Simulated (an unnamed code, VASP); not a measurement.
Two plane-wave programs on Zr2AlN3

The input INCAR:

```
SYSTEM = Zr2AlN3
PREC = Accurate
ENCUT = 600
EDIFF = 1E-6
ISMEAR = 0
SIGMA = 0.1
LREAL = .FALSE.
LASPH = .TRUE.
NELM = 60
ALGO = Normal
ISIF = 3
LWAVE = .FALSE.
LCHARG = .FALSE.
GGA = PE
IBRION = 2
NSW = 100
EDIFFG = -0.01
```

KPOINTS

```
regular mesh
0
G
  12 12 6
  0 0 0
```

POSCAR

```
Zr2AlN3
1.0
    3.1367901993      0.0000000000      0.0000000000
   -1.5683950997      2.7165399990      0.0000000000
    0.0000000000      0.0000000000      7.7660564249
Zr Al N
2 1 3
Direct
    0.6666666667      0.3333333333      0.3320169793
    0.3333333333      0.6666666667      0.6679830207
    0.0000000000      0.0000000000      0.0000000000
    0.3333333333      0.6666666667      0.1439751422
    0.0000000000      0.0000000000      0.5000000000
    0.6666666667      0.3333333333      0.8560248578
```

Input for the unnamed code:

```yaml
crystal:
  lattice:
    - [3.1367901993, 0.0, 0.0]
    - [-1.5683950997, 2.716539999, 0.0]
    - [0.0, 0.0, 7.7660564249]
  atoms:
    - { symbol: Zr, position: [0.6666666667, 0.3333333333, 0.3320169793] }
    - { symbol: Zr, position: [0.3333333333, 0.6666666667, 0.6679830207] }
    - { symbol: Al, position: [0.0, 0.0, 0.0] }
    - { symbol: "N", position: [0.3333333333, 0.6666666667, 0.1439751422] }
    - { symbol: "N", position: [0.0, 0.0, 0.5] }
    - { symbol: "N", position: [0.6666666667, 0.3333333333, 0.8560248578] }
basis:
  ecutwfc: 420
kpoints:
  mp_grid: { grid: [12, 12, 6] }
hamiltonian:
  xc: pbe
scf:
  occupations: { method: gaussian, width: 0.1 }
output:
  forces: true
  stress: true
  eigenvalues: true
  write_density: true
  write_potential: true
  elf: true
  volumetric_format: npy
relax:
  adjacent_minimum: "off"
  f_tol: 0.01
  max_steps: 80
  cell: { stress_tol: 0.05 }
```

Alike in both runs: task relaxation of cell and atoms; functional PBE; k mesh 12 × 12 × 6; occupations gaussian, width 0.1 eV; no spin polarisation.

|  | VASP | unnamed code |
| --- | --- | --- |
| version | VASP 6.6.1 | unnamed code |
| potentials or method | VASP PAW PBE potentials, release 64 (Zr_sv, Al, N) | scalar-relativistic, plane waves, PAW |
| plane-wave cutoff (eV) | 600 | 420 |
| valence electrons in the cell | 42 | 42 |

```tsv
	VASP	unnamed code	unnamed code less VASP
gap on the k mesh at the Fermi level, each at its own relaxed structure (eV)	none	none	-
relaxed volume (Å³/atom)	11.04	11.04	+0.002
relaxed length of the cell vector where the two differ most in proportion (Å)	3.135	3.135	+0.0003
```

A gap of «none» marks a metal or a gap that the smearing closes.

How long it took:

- unnamed code: 86 s of wall time on 1 thread of an Intel Xeon at 2.5 GHz (Skylake/Cascade Lake), started by `dft run input.yaml --threads 1 --pin off --max-ram 2560MiB --backend cpu --events-out ev --progress --plain --runs-dir out`.

Each time is that of a single run on a host shared with other jobs, which can slow it. The unnamed code's time covers its whole relaxation, of 4 steps. The unnamed code was a development build.
